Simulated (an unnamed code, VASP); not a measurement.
One calculation of Si2Br, two programs

File INCAR:

```
  PREC = Accurate
  ENCUT = 600
  EDIFF = 1E-7
  ISMEAR = 0
  SIGMA = 0.1
  LREAL = False
  LASPH = True
  NELM = 100
  ALGO = Normal
  ISIF = 3
  LWAVE = False
  LCHARG = False
  GGA = PE
  IBRION = 2
  NSW = 90
  EDIFFG = -0.04
```

The input KPOINTS:

```
Automatic mesh
0
Gamma
  4 4 4
```

File POSCAR:

```
Si2Br
1.0
    4.2846010000      0.0000000000      0.0000000000
    0.0000000000      4.2846010000      0.0000000000
    0.0000000000      0.0000000000      4.6708664800
Si Br
4 2
Direct
    0.5000000000      0.0000000000      0.7072967400
    0.0000000000      0.5000000000      0.7927032600
    0.0000000000      0.5000000000      0.2072967400
    0.5000000000      0.0000000000      0.2927032600
    0.5000000000      0.5000000000      0.7500000000
    0.5000000000      0.5000000000      0.2500000000
```

Input for the unnamed code:

```yaml
crystal:
  lattice:
    - [4.284601, 0.0, 0.0]
    - [0.0, 4.284601, 0.0]
    - [0.0, 0.0, 4.67086648]
  atoms:
    - { symbol: Si, position: [0.5, 0.0, 0.70729674] }
    - { symbol: Si, position: [0.0, 0.5, 0.79270326] }
    - { symbol: Si, position: [0.0, 0.5, 0.20729674] }
    - { symbol: Si, position: [0.5, 0.0, 0.29270326] }
    - { symbol: Br, position: [0.5, 0.5, 0.75] }
    - { symbol: Br, position: [0.5, 0.5, 0.25] }
basis:
  ecutwfc: 420
kpoints:
  mp_grid: { grid: [4, 4, 4] }
hamiltonian:
  xc: pbe
scf:
  occupations: { method: gaussian, width: 0.1 }
  lower_state_search: "off"
output:
  forces: true
  stress: true
  eigenvalues: true
relax:
  adjacent_minimum: "off"
  f_tol: 0.04
  max_steps: 70
  cell: { stress_tol: 0.4 }
```

Alike in both runs: task relaxation of cell and atoms; functional PBE; k mesh 4 × 4 × 4; occupations gaussian, width 0.1 eV; no spin polarisation.

```csv
,VASP,unnamed code
version,VASP 6.6.1,unnamed code
potentials or method,"VASP PAW PBE potentials, release 64 (Si, Br), cutoff 600 eV","scalar-relativistic, plane waves, PAW"
valence electrons in the cell,30,30
```

VASP gave:

- gap on the k mesh at the Fermi level, each at its own relaxed structure (eV): none
- relaxed volume (Å³/atom): 33.48
- relaxed length of the cell vector where the two differ most in proportion (Å): 7.360

Problem. Estimate the unnamed code's values.

Solution. gap on the k mesh at the Fermi level, each at its own relaxed structure (eV): none; relaxed volume (Å³/atom): 28.65; relaxed length of the cell vector where the two differ most in proportion (Å): 5.569.

A gap of «none» marks a metal or a gap that the smearing closes. One of these differences is far larger than is usual between the two programs; its cause wasn't traced.

The k mesh is coarse, so the values compare programs but aren't converged. Noted on VASP's run: the volume moved by over 15 %.

Cost of the runs:

- unnamed code: 32 s of wall time on 1 thread of an Intel Xeon Gold 6455B (Sapphire Rapids), started by `dft run input.yaml --threads 1 --pin off --max-ram 2048MiB --backend cpu --events-out ev --progress --plain --runs-dir out`.

Each run was timed once on a shared host, so it is rough. The unnamed code's time covers its whole relaxation, of 19 steps. The unnamed code was a development build. These times show the scale of the cost.
